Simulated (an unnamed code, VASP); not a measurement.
Ge16P in VASP and in the unnamed code

```
Ge P
1.0
     0.00000    5.66000    5.66000
     5.66000    0.00000    5.66000
     5.66000    5.66000    0.00000
Ge P
16 1
Direct
  0.99475 0.99494 0.00508
  0.12481 0.12452 0.12608
  0.99937 0.00013 0.50053
  0.12499 0.12481 0.62464
  0.99476 0.50523 0.00511
  0.12847 0.62380 0.12399
  0.99477 0.50506 0.49509
  0.12495 0.62570 0.62456
  0.50518 0.99496 0.00494
  0.62361 0.12844 0.12413
  0.50494 0.99505 0.49517
  0.62498 0.12503 0.62492
  0.49996 0.50001 0.00004
  0.62359 0.62387 0.12409
  0.50500 0.50488 0.49515
  0.62366 0.62400 0.62842
  0.24817 0.25033 0.75165
```

Alike in both runs: functional PBE; k mesh 2 × 2 × 2; occupations fermi-dirac, width 0.05 eV; no spin polarisation.

The unnamed code relaxed the structure, and its values are those at the end. VASP's run is a single point on that final structure, the one shown.

```csv
,VASP,unnamed code
version,VASP 6.6.1,unnamed code
potentials or method,"VASP PAW PBE potentials, release 64 (Ge_d, P)","scalar-relativistic, plane waves, PAW"
plane-wave cutoff (eV),520,420
valence electrons in the cell,229,229
```

|  | VASP | unnamed code | unnamed code less VASP |
| --- | --- | --- | --- |
| rms of the force components (eV/Å) | 0.028 | 0.028 | -0.0007 |

The k mesh is coarse, so the values compare programs but aren't converged.

How long it took:

- unnamed code: 30 s of wall time on 2 threads of an Arm Neoverse V1, started by `dft run input.yaml --threads 2 --pin off --max-ram 5120MiB --backend cpu --events-out ev --progress --plain --runs-dir out`.

Each run was timed once on a host shared with other jobs, which can slow it. The unnamed code's time covers its whole relaxation, of 3 steps. The unnamed code was a development build.
